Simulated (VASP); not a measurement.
# ErCl (F-43m) in VASP: a series of runs

ErCl is run at these levels: PBE; tasks: relaxation of cell and atoms, single point.

Everything below comes from runs of VASP 6.6.1. Logs are shortened: lines on timing, memory, paths and dates and some standing lists are left out, and cuts for length are marked.

## (1) The cell of the first run

Symmetry: F-43m, No. 216, cubic system. The conventional cell has a = 6.406 Å, b = 6.406 Å, c = 6.406 Å, α = 90.00°, β = 90.00°, γ = 90.00°. Er (site symmetry -43m) has 4 Cl at 2.77 Å within 3.7 Å. Cl (site symmetry -43m) has 4 Er at 2.77 Å within 3.7 Å.

The cell was built from a structure type or drawn by symmetry, and may not be a known phase.

## (2) Relaxation of cell and atoms, PBE

File INCAR:

```
ALGO = Normal
EDIFF = 1E-7
EDIFFG = -0.04
ENCUT = 600
GGA = PE
GGA_COMPAT = F
IBRION = 2
ISIF = 3
ISMEAR = 0
LASPH = T
LCHARG = F
LMAXMIX = 6
LREAL = F
LWAVE = F
NELM = 200
NELMIN = 4
NSW = 90
PREC = Accurate
SIGMA = 0.1
```

File KPOINTS:

```
k-points
0
Gamma
  6 6 6
```

File POSCAR:

```
ErCl
1.0
    0.0000000000      3.2031057800      3.2031057800
    3.2031057800      0.0000000000      3.2031057800
    3.2031057800      3.2031057800      0.0000000000
Er Cl
1 1
Direct
    0.7500000000      0.7500000000      0.7500000000
    0.0000000000      0.0000000000      0.0000000000
```

Potentials or basis: VASP PAW PBE potentials, release 64 (Er, Cl).

The run is started by

```console
$ cat potpaw_PBE.64/Er/POTCAR potpaw_PBE.64/Cl/POTCAR > POTCAR
$ mpirun -np 1 vasp_std > vasp.out
```

OUTCAR:

```text
EDIFF = 1E-7
   EDIFFG = -0.04
   ENCUT = 600
   GGA = PE
   IBRION = 2
   ISIF = 3
   ISMEAR = 0
   LASPH = T
   LREAL = F
   NELM = 200
   NELMIN = 4
   NSW = 90
   PREC = Accurate

 ion  position               nearest neighbor table
   1  0.750  0.750  0.750-   2 2.77   2 2.77   2 2.77   2 2.77
   2  0.000  0.000  0.000-   1 2.77   1 2.77   1 2.77   1 2.77

  LATTYP: Found a face centered cubic cell.
 ALAT       =     6.4062115600

  Lattice vectors:

 A1 = (   0.0000000000,   3.2031057800,   3.2031057800)
 A2 = (   3.2031057800,   0.0000000000,   3.2031057800)
 A3 = (   3.2031057800,   3.2031057800,   0.0000000000)

Analysis of symmetry for initial positions (statically):
=====================================================================
 Subroutine PRICEL returns:
 Original cell was already a primitive cell.

 Routine SETGRP: Setting up the symmetry group for a
 face centered cubic supercell.

 Subroutine GETGRP returns: Found 24 space group operations
 (whereof 24 operations were pure point group operations)
 out of a pool of 48 trial point group operations.

The static configuration has the point symmetry T_d .

Analysis of symmetry for dynamics (positions and initial velocities):
=====================================================================
 Subroutine PRICEL returns:
 Original cell was already a primitive cell.

 Routine SETGRP: Setting up the symmetry group for a
 face centered cubic supercell.

 Subroutine GETGRP returns: Found 24 space group operations
 (whereof 24 operations were pure point group operations)
 out of a pool of 48 trial point group operations.

The dynamic configuration has the point symmetry T_d .

 Subroutine INISYM returns: Found 24 space group operations
 (whereof 24 operations are pure point group operations),
 and found     1 'primitive' translations

----------------------------------------------------------------------------------------

                                     Primitive cell

  volume of cell :      65.7270

  direct lattice vectors                    reciprocal lattice vectors
     0.000000000  3.203105780  3.203105780    -0.156098498  0.156098498  0.156098498
     3.203105780  0.000000000  3.203105780     0.156098498 -0.156098498  0.156098498
     3.203105780  3.203105780  0.000000000     0.156098498  0.156098498 -0.156098498

  length of vectors
     4.529875636  4.529875636  4.529875636     0.270370529  0.270370529  0.270370529

  position of ions in fractional coordinates (direct lattice)
     0.750000000  0.750000000  0.750000000
     0.000000000  0.000000000  0.000000000

  ion indices of the primitive-cell ions
   primitive index   ion index
                 1           1
                 2           2

----------------------------------------------------------------------------------------

 KPOINTS: k-points

Automatic generation of k-mesh.
 Grid dimensions read from file:
 generate k-points for:    6    6    6

 Generating k-lattice:

  Cartesian coordinates                     Fractional coordinates (reciprocal lattice)
    -0.026016416  0.026016416  0.026016416     0.166666667  0.000000000  0.000000000
     0.026016416 -0.026016416  0.026016416     0.000000000  0.166666667  0.000000000
     0.026016416  0.026016416 -0.026016416     0.000000000  0.000000000  0.166666667

  Length of vectors
     0.045061755  0.045061755  0.045061755

  Shift w.r.t. Gamma in fractional coordinates (k-lattice)
     0.000000000  0.000000000  0.000000000

 Subroutine IBZKPT returns following result:
 ===========================================

 Found     16 irreducible k-points:

 Following reciprocal coordinates:
            Coordinates               Weight
  0.000000  0.000000  0.000000      1.000000
  0.166667  0.000000  0.000000      8.000000
  0.333333  0.000000  0.000000      8.000000
  0.500000  0.000000  0.000000      4.000000
  0.166667  0.166667  0.000000      6.000000
  0.333333  0.166667  0.000000     24.000000
[... 8 lines left out ...]
 -0.333333  0.333333  0.166667     24.000000
 -0.333333  0.500000  0.166667     12.000000
   k-points           NKPTS =     16   k-points in BZ     NKDIM =     16   number of bands    NBANDS=     18
   number of dos      NEDOS =    301   number of ions     NIONS =      2
   total plane-waves  NPLWV =  46656
   dimension x,y,z NGX =    36 NGY =   36 NGZ =   36
   dimension x,y,z NGXF=    72 NGYF=   72 NGZF=   72
   ions per type =               1   1
   NGX,Y,Z   is equivalent  to a cutoff of  13.21, 13.21, 13.21 a.u.
   NGXF,Y,Z  is equivalent  to a cutoff of  26.42, 26.42, 26.42 a.u.
 SYSTEM =  unknown system
   PREC   = accura    normal or accurate (medium, high low for compatibility)
   ISTART =      0    job   : 0-new  1-cont  2-samecut
   ICHARG =      2    charge: 1-file 2-atom 10-const
   ISPIN  =      1    spin polarized calculation?
   LNONCOLLINEAR =      F non collinear calculations
   LSORBIT =      F    spin-orbit coupling
   LASPH  =      T    aspherical Exc in radial PAW
   ENCUT  =  600.0 eV  44.10 Ry    6.64 a.u.   9.05  9.05  9.05*2*pi/ulx,y,z
   NELM   =    200;   NELMIN=  4; NELMDL= -5     # of ELM steps
   EDIFF  = 0.1E-06   stopping-criterion for ELM
   LREAL  =      F    real-space projection
   EDIFFG = -.4E-01   stopping-criterion for IOM
   NSW    =     90    number of steps for IOM
   IBRION =      2    ionic relax: 0-MD 1-quasi-New 2-CG
   NFREE  =      1    steps in history (QN), initial steepest desc. (CG)
   ISIF   =      3    stress and relaxation
   ISYM   =      2    0-nonsym 1-usesym 2-fastsym
   POTIM  = 0.5000    time-step for ionic-motion
   TEBEG  =    0.0;   TEEND  =   0.0 temperature during run
   PSTRESS=    0.0 pullay stress
   NELECT =      29.0000    total number of electrons
   NUPDOWN=      -1.0000    fix difference up-down
   EMIN   =  10.00;   EMAX   =-10.00  energy-range for DOS
   EFERMI =   0.00;   METHOD = LEGACY
   ISMEAR =     0;   SIGMA  =   0.10  broadening in eV -4-tet -1-fermi 0-gaus
   EFERMI_NEDOS =   21; number of points for ismear=-14 and -15
   IALGO  =     38    algorithm
   IMIX   =      4    mixing-type and parameters
     AMIX     =   0.40;   BMIX     =  1.00
     AMIX_MAG =   1.60;   BMIX_MAG =  1.00
  volume/ion in A,a.u.               =      32.86       221.77
  Fermi-wavevector in a.u.,A,eV,Ry     =   1.246310  2.355185 21.133788  1.553290
  Thomas-Fermi vector in A             =   2.380494
   LORBIT       =      0    0 simple, 1 ext, 2 COOP (PROOUT), +10 PAW based schemes
   GGA     = PE    functional components
   LHFCALC =     F    Hartree Fock is set to
   AEXX    =    0.0000 exact exchange contribution
   IVDW    =     0    specifies the selected vdW correction
   LEPSILON=     F    determine dielectric tensor
   LRPA    =     F    only Hartree local field effects (RPA)
 conjugate gradient relaxation of ions
 non-spin polarized calculation
 Gauss-broadening in eV      SIGMA  =   0.10
  energy-cutoff  :      600.00
  volume of cell :       65.73
 maximum number of plane-waves:      2210
   NGX = 19   NGY = 19   NGZ = 19

--------------------------------------- Ionic step        1  -------------------------------------------

 number of electron      28.9999990 magnetization

 Free energy of the ion-electron system (eV)
  ---------------------------------------------------
  ext. energy  EPLUGINS =         0.00000000
  ---------------------------------------------------
  free energy    TOTEN  =        -8.41347134 eV

  energy without entropy =       -8.27261334  energy(sigma->0) =       -8.34304234

------------------------ aborting loop because EDIFF is reached ----------------------------------------

  FORCE on cell =-STRESS in cart. coord.  units (eV):
  Direction    XX          YY          ZZ          XY          YZ          ZX
  --------------------------------------------------------------------------------------
  -------------------------------------------------------------------------------------
  Total       -0.4460442     -0.4460442     -0.4460442      0.0000000      0.0000000     -0.0000000
  in kB      -10.8728808    -10.8728808    -10.8728808      0.0000000      0.0000000     -0.0000000
  external PRESSURE =     -10.8728808 kB  Pullay stress =       0.0000000 kB

 VOLUME and BASIS-vectors are now :
 -----------------------------------------------------------------------------
  energy-cutoff  :      600.00
  volume of cell :       65.73
      direct lattice vectors                 reciprocal lattice vectors
     0.000000000  3.203105780  3.203105780    -0.156098498  0.156098498  0.156098498
     3.203105780  0.000000000  3.203105780     0.156098498 -0.156098498  0.156098498
     3.203105780  3.203105780  0.000000000     0.156098498  0.156098498 -0.156098498
[... 73 lines left out ...]
 POSITION                                       TOTAL-FORCE (eV/Angst)
 -----------------------------------------------------------------------------------
      4.66170      4.66170      4.66170        -0.000000      0.000000      0.000000
      0.00000      0.00000      0.00000         0.000000     -0.000000     -0.000000
 -----------------------------------------------------------------------------------
    total drift:                                0.000000      0.000000      0.000000

  FREE ENERGIE OF THE ION-ELECTRON SYSTEM (eV)
  ---------------------------------------------------
  free  energy   TOTEN  =        -8.4177076802 eV

  energy  without entropy=       -8.2845706009  energy(sigma->0) =       -8.35113914

--------------------------------------- Ionic step        4  -------------------------------------------

 number of electron      29.0000003 magnetization

 Free energy of the ion-electron system (eV)
  ---------------------------------------------------
  ext. energy  EPLUGINS =         0.00000000
  ---------------------------------------------------
  free energy    TOTEN  =        -8.42517883 eV

  energy without entropy =       -8.28911728  energy(sigma->0) =       -8.35714805

 E-fermi :   3.4024     XC(G=0):  -8.7349

 val. band max:        3.3740042296   @ k =   0.5000   0.5000   0.0000
 cond. band min:       3.4080811931   @ k =   0.0000   0.0000   0.0000
 fundamental gap:      0.0340769635
 Fermi energy:         3.4023893689

 k-point     1 :       0.0000    0.0000    0.0000
  band No.  band energies     occupation
      1     -45.2137      2.00000
      2     -19.7352      2.00000
      3     -19.7352      2.00000
      4     -19.7352      2.00000
      5     -15.0034      2.00000
      6      -3.3267      2.00000
[... 10 lines left out ...]
     17       5.6852      0.00000
     18       5.6852      0.00000
[... 335 lines left out ...]
 POSITION                                       TOTAL-FORCE (eV/Angst)
 -----------------------------------------------------------------------------------
      4.71685      4.71685      4.71685         0.000000      0.000000      0.000000
      0.00000      0.00000      0.00000        -0.000000     -0.000000     -0.000000
 -----------------------------------------------------------------------------------
    total drift:                               -0.000000     -0.000000     -0.000000

  FREE ENERGIE OF THE ION-ELECTRON SYSTEM (eV)
  ---------------------------------------------------
  free  energy   TOTEN  =        -8.4251788286 eV

  energy  without entropy=       -8.2891172773  energy(sigma->0) =       -8.35714805

 reached required accuracy - stopping structural energy minimisation
```

Wall time 8.3 min (1 thread of Intel Xeon 8259CL, shared host); peak memory 0.24 GiB.

What came out:

```
Free energy                           : -8.4252 eV
Relaxed volume                        : 31.09 Å³/atom
Relaxed cell                          : a = 4.447 Å, b = 4.447 Å, c = 4.447 Å, α = 60.00°, β = 60.00°, γ = 60.00°
Space group after relaxing (to 0.1 Å) : F-43m (No. 216)
Energy gained by relaxing             : 5.9 meV/atom
Ionic steps                           : 4
Pressure after relaxing               : 0.0 GPa
Band gap on the k mesh                : zero (an odd number of electrons rules out a gap without spin polarisation)
```

Step by step:
| step | energy change (eV) | largest force (eV/Å) | pressure (GPa) | volume (Å³) |
| --- | --- | --- | --- | --- |
| 1 | 0.0000 | 0.0000 | -1.09 | 65.73 |
| 2 | -0.0101 | 0.0000 | -0.72 | 63.63 |
| 3 | -0.0042 | 0.0000 | 1.16 | 60.03 |
| 4 | -0.0117 | 0.0000 | -0.02 | 62.19 |

Final structure:
```xyz
2
Lattice="0.0000 3.1446 3.1446 3.1446 0.0000 3.1446 3.1446 3.1446 0.0000" Properties=species:S:1:pos:R:3 pbc="T T T"
Er    4.7168    4.7168    4.7168
Cl    0.0000    0.0000    0.0000
```

Levels at points of the mesh, in eV from the Fermi level:
| k point | band 11 | band 12 | band 13 | band 14 | band 15 | band 16 | band 17 | band 18 |
| --- | --- | --- | --- | --- | --- | --- | --- | --- |
| (0.00, 0.00, 0.00) | -0.10 | -0.10 | -0.07 | -0.07 | -0.07 | 0.01 | 2.28 | 2.28 |
| (0.50, 0.00, 0.00) | -0.16 | -0.16 | -0.10 | -0.05 | -0.05 | 1.09 | 1.63 | 2.26 |
| (0.50, 0.50, 0.00) | -0.18 | -0.12 | -0.12 | -0.06 | -0.06 | -0.03 | 1.16 | 3.63 |

Caveat: spin-orbit coupling is left out, which moves the levels of the heavy elements; an odd number of electrons without spin polarisation forces a metal; a magnetic or distorted state may lie lower; the run has no spin polarisation; semilocal functionals describe open f shells poorly, which spoils levels, moments and volumes.

## (3) Single point, PBE

This run uses another cell than the first one, of 28.98 Å³/atom.

File INCAR:

```
PREC = Accurate ; ENCUT = 600
EDIFF = 1E-6 ; ISMEAR = 0
SIGMA = 0.1 ; LREAL = False
LASPH = True ; NELM = 200
ALGO = Normal ; ISIF = 2
LWAVE = False ; LCHARG = True
GGA = PE ; LELF = True
LVHAR = True ; NBANDS = 22
GGA_COMPAT = False ; LMAXMIX = 6
```

File KPOINTS:

```
Automatic mesh
0
Gamma
  16 16 16
```

File POSCAR:

```
ErCl
1.0
    0.0000000000      3.0717804228      3.0717804228
    3.0717804228      0.0000000000      3.0717804228
    3.0717804228      3.0717804228      0.0000000000
Er Cl
1 1
Direct
    0.2500000000      0.2500000000      0.2500000000
    0.0000000000      0.0000000000      0.0000000000
```

Potentials or basis: VASP PAW PBE potentials, release 64 (Er, Cl).

The run is started by

```console
$ cat potpaw_PBE.64/Er/POTCAR potpaw_PBE.64/Cl/POTCAR > POTCAR
$ mpirun -np 1 vasp_std > vasp.out
```

Wall time 12 min (1 thread of Intel Xeon 8259CL, shared host); peak memory 0.4 GiB.

The run converged. Its results:

```yaml
Free_energy: -8.3957 eV
Pressure: 2.3 GPa
Band_gap_on_the_k_mesh: zero (an odd number of electrons rules out a gap without spin polarisation)
```

Levels at points of the mesh, in eV from the Fermi level:
```csv
k point,band 12,band 13,band 14,band 15,band 16,band 17,band 18,band 19
"(0.00, 0.00, 0.00)",-0.10,-0.07,-0.07,-0.07,0.05,2.31,2.31,4.52
"(0.50, 0.00, 0.00)",-0.17,-0.09,-0.05,-0.05,1.19,1.86,2.34,2.34
"(0.50, 0.50, 0.00)",-0.13,-0.13,-0.06,-0.06,-0.03,1.20,3.78,3.78
```

Caveat: spin-orbit coupling is left out, which moves the levels of the heavy elements; an odd number of electrons without spin polarisation forces a metal; a magnetic or distorted state may lie lower; the run has no spin polarisation; semilocal functionals describe open f shells poorly, which spoils levels, moments and volumes.

[end of part 1 of 2]
